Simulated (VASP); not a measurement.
# W12C in VASP: single point with PBE

Aim: the single point of W12C with PBE.

Program: VASP 6.6.1. These are calculated values, not measurements. Logs are shortened: lines on timing, memory, paths and dates and some standing lists are left out, and cuts for length are marked.

## 1. The cell of the first run

The cell holds a slab with vacuum, 13 atoms: a = 5.514 Å, b = 5.514 Å, c = 19.856 Å, α = 90.00°, β = 90.00°, γ = 109.47°.

## 2. Single point, PBE

Contents of INCAR:

```
  PREC = Accurate
  ENCUT = 520
  EDIFF = 1E-7
  ISMEAR = 0
  SIGMA = 0.1
  LREAL = False
  LASPH = True
  NELM = 80
  ALGO = Normal
  ISIF = 2
  LWAVE = False
  LCHARG = False
  LDIPOL = True
  IDIPOL = 3
  DIPOL = 0.5 0.5 0.325
  GGA = PE
  NBANDS = 98
  ISYM = 0
```

Contents of KPOINTS:

```
Automatic mesh
0
Gamma
  5 5 1
```

Contents of POSCAR:

```
W12C
1.0
    5.5143287196      0.0000000000      0.0000000000
   -1.8381095732      5.1989589751      0.0000000000
    0.0000000000      0.0000000000     19.8562160745
W C
12 1
Direct
    0.2500000000      0.2500000000      0.2014482510
    0.2500000000      0.7500000000      0.2014482510
    0.7500000000      0.2500000000      0.2014482510
    0.7500000000      0.7500000000      0.2014482510
    0.0000000000      0.0000000000      0.3111437104
    0.0000000000      0.5000000000      0.3111437104
    0.5000000000      0.0000000000      0.3111437104
    0.5000000000      0.5000000000      0.3111437104
    0.2500000000      0.2500000000      0.4208362783
    0.2500000000      0.7500000000      0.4208362783
    0.7500000000      0.2500000000      0.4208362783
    0.7500000000      0.7500000000      0.4208362783
    0.4166666667      0.4166666667      0.4956250708
```

Potentials or basis: VASP PAW PBE potentials, release 64 (W_sv, C).

Launch:

```sh
cat potpaw_PBE.64/W_sv/POTCAR potpaw_PBE.64/C/POTCAR > POTCAR
mpirun -np 1 vasp_std > vasp.out
```

OUTCAR:

```text
PREC = Accurate
   ENCUT = 520
   EDIFF = 1E-7
   ISMEAR = 0
   LREAL = False
   LASPH = True
   NELM = 80
   ISIF = 2
   GGA = PE
   ISYM = 0

 ion  position               nearest neighbor table
   1  0.250  0.250  0.201-   5 2.70   8 2.70   3 2.76   3 2.76   2 2.76   2 2.76   7 3.13   6 3.13
                             4 3.18   4 3.18
   2  0.250  0.750  0.201-   6 2.70   7 2.70   4 2.76   4 2.76   1 2.76   1 2.76   5 3.13   8 3.13
                             3 3.18   3 3.18
   3  0.750  0.250  0.201-   6 2.70   7 2.70   1 2.76   1 2.76   4 2.76   4 2.76   5 3.13   8 3.13
                             2 3.18   2 3.18
   4  0.750  0.750  0.201-   5 2.70   8 2.70   2 2.76   2 2.76   3 2.76   3 2.76   7 3.13   6 3.13
                             1 3.18   1 3.18
   5  0.000  0.000  0.311-   9 2.70  12 2.70   1 2.70   4 2.70   7 2.76   7 2.76   6 2.76   6 2.76
                            11 3.13  10 3.13   3 3.13   2 3.13   8 3.18   8 3.18
   6  0.000  0.500  0.311-  10 2.70  11 2.70   2 2.70   3 2.70   8 2.76   8 2.76   5 2.76   5 2.76
                             9 3.13  12 3.13   1 3.13   4 3.13   7 3.18   7 3.18
   7  0.500  0.000  0.311-  10 2.70  11 2.70   2 2.70   3 2.70   5 2.76   5 2.76   8 2.76   8 2.76
                             9 3.13  12 3.13   1 3.13   4 3.13   6 3.18   6 3.18
   8  0.500  0.500  0.311-   9 2.70  12 2.70   1 2.70   4 2.70   6 2.76   6 2.76   7 2.76   7 2.76
                            11 3.13  10 3.13   3 3.13   2 3.13   5 3.18   5 3.18
   9  0.250  0.250  0.421-  13 1.83   8 2.70   5 2.70  11 2.76  11 2.76  10 2.76  10 2.76   6 3.13
                             7 3.13  12 3.18  12 3.18
  10  0.250  0.750  0.421-   6 2.70   7 2.70  13 2.75  12 2.76  12 2.76   9 2.76   9 2.76   8 3.13
                             5 3.13  11 3.18  11 3.18
  11  0.750  0.250  0.421-   6 2.70   7 2.70  13 2.75   9 2.76   9 2.76  12 2.76  12 2.76   8 3.13
                             5 3.13  10 3.18  10 3.18
  12  0.750  0.750  0.421-  13 2.59   8 2.70   5 2.70  10 2.76  10 2.76  11 2.76  11 2.76   6 3.13
                             7 3.13   9 3.18   9 3.18
  13  0.417  0.417  0.496-   9 1.83  12 2.59  11 2.75  10 2.75

IMPORTANT INFORMATION: All symmetrisations will be switched off!
NOSYMM: (Re-)initialisation of all symmetry stuff for point group C_1.

----------------------------------------------------------------------------------------

                                     Primitive cell

  volume of cell :     569.2533

  direct lattice vectors                    reciprocal lattice vectors
     5.514328720  0.000000000  0.000000000     0.181345736  0.064115400  0.000000000
    -1.838109573  5.198958975  0.000000000     0.000000000  0.192346199  0.000000000
     0.000000000  0.000000000 19.856216075     0.000000000  0.000000000  0.050362063

  length of vectors
     5.514328720  5.514328720 19.856216075     0.192346199  0.192346199  0.050362063

  position of ions in fractional coordinates (direct lattice)
     0.250000000  0.250000000  0.201448251
[... 117 lines left out ...]
   LEPSILON=     F    determine dielectric tensor
   LRPA    =     F    only Hartree local field effects (RPA)
 non-spin polarized calculation
 Gauss-broadening in eV      SIGMA  =   0.10
  energy-cutoff  :      520.00
  volume of cell :      569.25
 maximum number of plane-waves:     15340
 NGX is ok and might be reduce to    42

 dipolmoment           0.000000      0.000000     -0.024166 electrons x Angstroem

 number of electron     172.0000030 magnetization

 dipolmoment           0.000000      0.000000      0.136721 electrons x Angstroem

 Free energy of the ion-electron system (eV)
  ---------------------------------------------------
  ext. energy  EPLUGINS =         0.00000000
  ---------------------------------------------------
  free energy    TOTEN  =      -151.25225633 eV

  energy without entropy =     -151.20564773  energy(sigma->0) =     -151.22895203

 E-fermi :   0.4896     XC(G=0):  -5.7535

 val. band max:        0.4862876329   @ k =   0.0000   0.0000   0.0000
 cond. band min:       0.5235016340   @ k =   0.2000  -0.4000   0.0000
 fundamental gap:      0.0372140011
 Fermi energy:         0.4896437730

 k-point     1 :       0.0000    0.0000    0.0000
  band No.  band energies     occupation
      1     -73.6423      2.00000
      2     -73.5608      2.00000
      3     -73.5579      2.00000
      4     -73.5423      2.00000
      5     -73.5310      2.00000
      6     -73.5251      2.00000
[... 1302 lines left out ...]
     97       1.7599      0.00000
     98       1.8449      0.00000

------------------------ aborting loop because EDIFF is reached ----------------------------------------

 vacuum level on the upper side and lower side of the slab       (xc-potential included)         0.412        -0.428

  FORCE on cell =-STRESS in cart. coord.  units (eV):
  Direction    XX          YY          ZZ          XY          YZ          ZX
  --------------------------------------------------------------------------------------
  -------------------------------------------------------------------------------------
  Total      -10.7477564    -12.8535242      4.1184613     -2.9780026      4.1663331      2.9460464
  in kB      -30.2498249    -36.1765601     11.5915108     -8.3816617     11.7262470      8.2917201
  external PRESSURE =     -18.2782914 kB  Pullay stress =       0.0000000 kB

 VOLUME and BASIS-vectors are now :
 -----------------------------------------------------------------------------
  energy-cutoff  :      520.00
  volume of cell :      569.25
      direct lattice vectors                 reciprocal lattice vectors
     5.514328720  0.000000000  0.000000000     0.181345736  0.064115400  0.000000000
    -1.838109573  5.198958975  0.000000000     0.000000000  0.192346199  0.000000000
     0.000000000  0.000000000 19.856216075     0.000000000  0.000000000  0.050362063

 POSITION                                       TOTAL-FORCE (eV/Angst)
 -----------------------------------------------------------------------------------
      0.91905      1.29974      4.00000        -0.052546     -0.074308      0.083840
      0.00000      3.89922      4.00000         0.016854     -0.042846     -0.236693
      3.67622      1.29974      4.00000        -0.046010      0.001607     -0.236694
      2.75716      3.89922      4.00000         0.128451      0.181660      0.123921
      0.00000      0.00000      6.17814        -0.213732     -0.302265     -0.854591
     -0.91905      2.59948      6.17814        -0.052167      0.002667      0.073468
      2.75716      0.00000      6.17814         0.019902     -0.048295      0.073468
      1.83811      2.59948      6.17814         0.167031      0.236218     -0.646019
      0.91905      1.29974      8.35622        -1.170944     -1.655965     -0.932318
      0.00000      3.89922      8.35622         0.172657     -0.621500      0.633669
      3.67622      1.29974      8.35622        -0.643508     -0.044383      0.633668
      2.75716      3.89922      8.35622        -0.331179     -0.468359      1.175085
      1.53176      2.16623      9.84124         2.005192      2.835770      0.109198
 -----------------------------------------------------------------------------------
    total drift:                                0.000006      0.000007      0.000960

  FREE ENERGIE OF THE ION-ELECTRON SYSTEM (eV)
  ---------------------------------------------------
  free  energy   TOTEN  =      -151.2522563343 eV

  energy  without entropy=     -151.2056477263  energy(sigma->0) =     -151.22895203

 vacuum level on the upper side and lower side of the slab         6.216         5.322
```

OSZICAR:

```text
N       E                     dE             d eps       ncg     rms          rms(c)
DAV:   1     0.221475997409E+04    0.22148E+04   -0.10679E+05  3196   0.168E+03
DAV:   2    -0.489682663047E+02   -0.22637E+04   -0.22307E+04  2854   0.529E+02
DAV:   3    -0.156771168942E+03   -0.10780E+03   -0.10421E+03  3166   0.111E+02
[... 27 lines left out ...]
DAV:  31    -0.151252252999E+03   -0.65647E-05   -0.18414E-07  1824   0.108E-03    0.545E-04
DAV:  32    -0.151252254810E+03   -0.18106E-05   -0.55072E-08  1768   0.824E-04    0.332E-04
DAV:  33    -0.151252255857E+03   -0.10473E-05   -0.47958E-08  1728   0.576E-04    0.244E-04
DAV:  34    -0.151252256236E+03   -0.37873E-06   -0.26593E-08  1696   0.439E-04    0.139E-04
DAV:  35    -0.151252256334E+03   -0.98666E-07   -0.82850E-09  1552   0.244E-04
   1 F= -.15125226E+03 E0= -.15122895E+03  d E =-.466086E-01
```

Run time: 31 min. Hardware: 1 thread of Intel Xeon Platinum 8488C (Sapphire Rapids), shared host; peak memory 0.85 GiB.

Results:

| Item | Value |
| --- | --- |
| Free energy | -151.2523 eV |
| Largest force | 3.475 eV/Å |
| Band gap on the k mesh | zero (bands 86 and 87 overlap by 1.32 eV) |

Forces in eV/Å, atoms in the order of the input:
```
W   -0.053 -0.074  0.084
W    0.017 -0.043 -0.237
W   -0.046  0.002 -0.237
W    0.128  0.182  0.124
W   -0.214 -0.302 -0.855
W   -0.052  0.003  0.073
W    0.020 -0.048  0.073
W    0.167  0.236 -0.646
W   -1.171 -1.656 -0.932
W    0.173 -0.622  0.634
W   -0.644 -0.044  0.634
W   -0.331 -0.468  1.175
C    2.005  2.836  0.109
```

Caveat: spin-orbit coupling is left out, which moves the levels of the heavy elements.

The gap in the log of VASP goes by the Fermi energy; the results here count the filled bands.